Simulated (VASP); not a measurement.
# ZnOs2: single point with PBE

The system is ZnOs2.

```
Zn Os
1.0
     0.00000    3.63876    3.63876
     3.63876    0.00000    3.63876
     3.63876    3.63876    0.00000
Zn Os
2 4
Direct
  0.00000 0.00000 0.00000
  0.25000 0.25000 0.25000
  0.62500 0.62500 0.62500
  0.12500 0.62500 0.62500
  0.62500 0.62500 0.12500
  0.62500 0.12500 0.62500
```

| Property | Result |
| --- | --- |
| Program | VASP 6.6.1 |
| Task | single point |
| Functional | PBE |
| Potentials or basis | VASP PAW PBE potentials, release 64 (Zn, Os) |
| Cutoff | 520 eV |
| k mesh | 4 × 4 × 4 |
| Occupations | gaussian, width 0.1 eV |
| Spin | no spin polarisation |
| Dipole correction | no |
| Further INCAR settings | ALGO = Fast; EDIFF = 1e-06; NBANDS = 37 |

| Item | Value |
| --- | --- |
| Pressure | 0.1 GPa |
| Band gap on the k mesh | zero (bands 28 and 29 overlap by 0.74 eV) |

Levels at points of the mesh, in eV from the Fermi level:
```csv
k point,band 25,band 26,band 27,band 28,band 29,band 30,band 31,band 32
"(0.00, 0.00, 0.00)",0.16,0.16,0.16,0.52,0.52,0.74,0.74,0.74
"(0.50, 0.00, 0.00)",-1.78,-1.78,0.00,0.08,0.08,0.41,0.41,1.51
"(0.50, 0.50, 0.00)",-2.00,-2.00,-1.67,-1.67,0.10,0.10,0.42,0.42
```

Wall time 42 s on 1 thread of Intel(R) Xeon(R) Platinum 8488C (Sapphire Rapids) (shared host), peak memory 0.24 GiB.

Caveat: the k points lie up to 0.37 Å⁻¹ apart, too coarse for converged energies and pressures of a metal; spin-orbit coupling is left out, which moves the levels of the heavy elements.
